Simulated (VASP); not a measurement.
# CuW (P-6m2) in VASP: further runs, part 2 of 2

VASP 6.6.1.

**3. Single point, PBE**

Input file INCAR:

```
SYSTEM = CuW
  PREC = Accurate
  ENCUT = 520
  EDIFF = 1E-7
  ISMEAR = 0
  SIGMA = 0.1
  LREAL = .FALSE.
  LASPH = .TRUE.
  NELM = 100
  ALGO = Normal
  ISIF = 2
  LWAVE = .FALSE.
  LCHARG = .TRUE.
  GGA = PE
  LELF = .TRUE.
  LVHAR = .TRUE.
  NBANDS = 20
```

Input file KPOINTS:

```
regular mesh
0
G
  6 6 6
  0 0 0
```

Input file POSCAR:

```
CuW
1.0
    2.7053004882      0.0000000000      0.0000000000
   -1.3526502441      2.3428589476      0.0000000000
    0.0000000000      0.0000000000      4.5481812922
Cu W
1 1
Direct
    0.0000000000      0.0000000000      0.0000000000
    0.6666666667      0.3333333333      0.5000000000
```

Potentials or basis: VASP PAW PBE potentials, release 64 (Cu, W_sv).

Started as:

```console
> cat potpaw_PBE.64/Cu/POTCAR potpaw_PBE.64/W_sv/POTCAR > POTCAR
> mpirun -np 1 vasp_std > vasp.out
```

OUTCAR:

```text
SYSTEM = CuW
   PREC = Accurate
   ENCUT = 520
   EDIFF = 1E-7
   ISMEAR = 0
   LREAL = .FALSE.
   LASPH = .TRUE.
   NELM = 100
   ISIF = 2
   GGA = PE

 ion  position               nearest neighbor table
   1  0.000  0.000  0.000-   2 2.76   2 2.76   2 2.76   2 2.76   2 2.76   2 2.76
   2  0.667  0.333  0.500-   1 2.76   1 2.76   1 2.76   1 2.76   1 2.76   1 2.76

  LATTYP: Found a hexagonal cell.
 ALAT       =     2.7053004882
 C/A-ratio  =     1.6812111305

  Lattice vectors:

 A1 = (   2.7053004882,   0.0000000000,   0.0000000000)
 A2 = (  -1.3526502441,   2.3428589476,   0.0000000000)
 A3 = (   0.0000000000,   0.0000000000,   4.5481812922)

Analysis of symmetry for initial positions (statically):
=====================================================================
 Subroutine PRICEL returns:
 Original cell was already a primitive cell.

 Routine SETGRP: Setting up the symmetry group for a
 hexagonal supercell.

 Subroutine GETGRP returns: Found 12 space group operations
 (whereof 12 operations were pure point group operations)
 out of a pool of 24 trial point group operations.

[... 154 lines left out ...]

 Free energy of the ion-electron system (eV)
  ---------------------------------------------------
  ext. energy  EPLUGINS =         0.00000000
  ---------------------------------------------------
  free energy    TOTEN  =       -15.80648876 eV

  energy without entropy =      -15.80034854  energy(sigma->0) =      -15.80341865

 E-fermi :   9.3387     XC(G=0): -12.9979

 val. band max:        9.2593869579   @ k =   0.3333   0.1667   0.5000
 cond. band min:       9.4203040099   @ k =   0.3333   0.1667   0.3333
 fundamental gap:      0.1609170519
 Fermi energy:         9.3387039049

 k-point     1 :       0.0000    0.0000    0.0000
  band No.  band energies     occupation
      1     -64.7704      2.00000
      2     -29.1680      2.00000
      3     -28.1971      2.00000
      4     -28.1971      2.00000
      5      -0.0026      2.00000
      6       3.5983      2.00000
[... 541 lines left out ...]
     19      23.3341      0.00000
     20      25.3015      0.00000

 [... further k-points ...]
[... 5 lines left out ...]
  --------------------------------------------------------------------------------------
  -------------------------------------------------------------------------------------
  Total        0.0948733      0.0948733      0.1552246      0.0000000      0.0000000      0.0000000
  in kB        5.2729666      5.2729666      8.6272382      0.0000000      0.0000000      0.0000000
  external PRESSURE =       6.3910571 kB  Pullay stress =       0.0000000 kB

 VOLUME and BASIS-vectors are now :
 -----------------------------------------------------------------------------
  energy-cutoff  :      520.00
  volume of cell :       28.83
      direct lattice vectors                 reciprocal lattice vectors
     2.705300488  0.000000000  0.000000000     0.369644705  0.213414470  0.000000000
    -1.352650244  2.342858948  0.000000000     0.000000000  0.426828939  0.000000000
     0.000000000  0.000000000  4.548181292     0.000000000  0.000000000  0.219868105

 POSITION                                       TOTAL-FORCE (eV/Angst)
 -----------------------------------------------------------------------------------
      0.00000      0.00000      0.00000         0.000000      0.000000      0.000000
      1.35265      0.78095      2.27409         0.000000      0.000000      0.000000
 -----------------------------------------------------------------------------------
    total drift:                                0.000000     -0.000000      0.000000

  FREE ENERGIE OF THE ION-ELECTRON SYSTEM (eV)
  ---------------------------------------------------
  free  energy   TOTEN  =       -15.8064887616 eV

  energy  without entropy=      -15.8003485380  energy(sigma->0) =      -15.80341865
```

Wall time 15 s (1 thread of AMD EPYC 7R13 (Zen 3), shared host); peak memory 0.11 GiB.

Results:

| Property | Result |
| --- | --- |
| Free energy | -15.8065 eV |
| Pressure | 0.6 GPa |

Stress tensor (GPa, compression positive):
```
0.53 0.00 0.00
0.00 0.53 0.00
0.00 0.00 0.86
```

Levels at points of the mesh, in eV from the Fermi level:
```tsv
k point	band 9	band 10	band 11	band 12	band 13	band 14	band 15	band 16	band 17	band 18
(0.00, 0.00, 0.00)	-3.13	-2.83	-2.83	-0.76	-0.46	-0.46	3.28	3.28	6.50	13.98
(0.50, 0.00, 0.00)	-2.99	-2.76	-2.26	-1.98	0.69	2.23	6.11	6.66	7.61	8.17
(0.00, 0.00, 0.50)	-3.27	-2.90	-2.90	-2.54	-0.29	-0.29	3.23	3.23	10.20	13.85
(0.50, 0.00, 0.50)	-2.97	-2.26	-2.04	0.43	0.84	1.55	2.49	6.11	6.26	10.63
```

Caveat: the k points lie up to 0.45 Å⁻¹ apart; spin-orbit coupling is left out, which moves the levels of the heavy elements.

**4. Relaxation of cell and atoms, PBE**

This run uses another cell than the first one, of 13.00 Å³/atom, 0.900 times its volume.

Input file INCAR:

```
SYSTEM = CuW
PREC = Accurate ; ENCUT = 600
EDIFF = 1E-7 ; ISMEAR = 0
SIGMA = 0.1 ; LREAL = .False.
LASPH = .True. ; NELM = 60
ALGO = Normal ; ISIF = 3
LWAVE = .False. ; LCHARG = .False.
GGA = PE ; IBRION = 2
NSW = 90 ; EDIFFG = -0.04
```

Input file KPOINTS:

```
regular mesh
0
Gamma
  6 6 6
  0 0 0
```

Input file POSCAR:

```
CuW
1.0
    3.1342389958      0.0000000000      0.0000000000
   -1.5671194979      2.7143305919      0.0000000000
    0.0000000000      0.0000000000      3.0569756005
Cu W
1 1
Direct
    0.0000000000      0.0000000000      0.0000000000
    0.6666666667      0.3333333333      0.5000000000
```

Started as:

```console
> cat potpaw_PBE.64/Cu/POTCAR potpaw_PBE.64/W_sv/POTCAR > POTCAR
> mpirun -np 1 vasp_std > vasp.out
```

Wall time 2.8 min (1 thread of AMD EPYC 7R13 (Zen 3), shared host); peak memory 0.14 GiB.

The run converged. Its results:

* Free energy: -15.7894 eV
* Relaxed volume: 14.41 Å³/atom
* Relaxed cell: a = 2.708 Å, b = 2.708 Å, c = 4.538 Å, α = 90.00°, β = 90.00°, γ = 120.00°
* Space group after relaxing (to 0.05 Å): P-6m2 (No. 187)
* Energy gained by relaxing: 1242.5 meV/atom
* Ionic steps: 16
* Pressure after relaxing: 0.2 GPa

Stress tensor (GPa, compression positive):
```
0.13 0.00 0.00
0.00 0.13 0.00
0.00 0.00 0.28
```

Step by step:
| step | energy change (eV) | largest force (eV/Å) | pressure (GPa) | volume (Å³) |
| --- | --- | --- | --- | --- |
| 1 | 0.0000 | 0.0000 | 51.31 | 26.01 |
| 2 | 1.0199 | 0.0000 | -29.64 | 44.95 |
| 3 | -0.7378 | 0.0000 | -5.48 | 31.97 |
| 4 | -0.7460 | 0.0000 | -2.47 | 31.44 |
| 5 | -0.7465 | 0.0000 | -1.61 | 31.30 |
| 6 | -0.9248 | 0.0000 | -2.49 | 31.09 |
| 7 | -1.6799 | 0.0000 | -2.90 | 30.03 |
| 8 | -2.0810 | 0.0000 | 29.91 | 26.21 |
| 9 | -2.2676 | 0.0000 | 1.70 | 28.62 |
| 10 | -2.4358 | 0.0000 | 11.15 | 27.49 |
| 11 | -2.4564 | 0.0000 | 2.82 | 28.64 |
| 12 | -2.4681 | 0.0000 | 5.59 | 28.21 |
| 13 | -2.4845 | 0.0000 | 1.20 | 28.70 |
| 14 | -2.4850 | 0.0000 | 0.26 | 28.81 |
| 15 | -2.4850 | 0.0000 | 0.33 | 28.80 |
| 16 | -2.4851 | 0.0000 | 0.18 | 28.83 |

Final structure:
```xyz
2
Lattice="2.7082 0.0000 0.0000 -1.3541 2.3454 0.0000 0.0000 0.0000 4.5384" Properties=species:S:1:pos:R:3 pbc="T T T"
Cu   -1.3541    2.3454    4.5384
W     1.3541    0.7818    2.2692
```

Levels at points of the mesh, in eV from the Fermi level:
| k point | band 9 | band 10 | band 11 | band 12 | band 13 | band 14 | band 15 | band 16 |
| --- | --- | --- | --- | --- | --- | --- | --- | --- |
| (0.00, 0.00, 0.00) | -3.11 | -2.84 | -2.84 | -0.72 | -0.45 | -0.45 | 3.27 | 3.27 |
| (0.50, 0.00, 0.00) | -2.99 | -2.74 | -2.26 | -1.98 | 0.68 | 2.23 | 6.09 | 6.68 |
| (0.00, 0.00, 0.50) | -3.27 | -2.90 | -2.90 | -2.51 | -0.27 | -0.27 | 3.22 | 3.22 |
| (0.50, 0.00, 0.50) | -2.98 | -2.27 | -2.04 | 0.43 | 0.85 | 1.54 | 2.49 | 6.28 |

Caveat: the k points lie up to 0.45 Å⁻¹ apart in the final cell; spin-orbit coupling is left out, which moves the levels of the heavy elements.

**5. Overview**

| task | cell | k mesh | cutoff (eV) | gap on the mesh (eV) | pressure (GPa) | relaxed volume (Å³/atom) |
| --- | --- | --- | --- | --- | --- | --- |
| relaxation of cell and atoms | relaxed from a = 2.711, b = 2.711, c = 4.538 Å, angles 90.0, 90.0, 120.0°, 2 atoms | 24 × 24 × 12 | 600 | none | 0.0 | 14.50 |
| single point | a = 2.705, b = 2.705, c = 4.548 Å, angles 90.0, 90.0, 120.0°, 2 atoms | 6 × 6 × 6 | 520 | none | 0.6 | - |
| relaxation of cell and atoms | relaxed from a = 3.134, b = 3.134, c = 3.057 Å, angles 90.0, 90.0, 120.0°, 2 atoms | 6 × 6 × 6 | 600 | none | 0.2 | 14.41 |

Alike in all rows: level PBE; potentials or basis VASP PAW PBE potentials, release 64 (Cu, W_sv); no spin polarisation; smearing gaussian 0.1 eV.

Caveats: some runs use coarse meshes; spin-orbit coupling is left out, which moves the levels of the heavy elements.

Absolute energies hang on the potentials; compare differences alone.
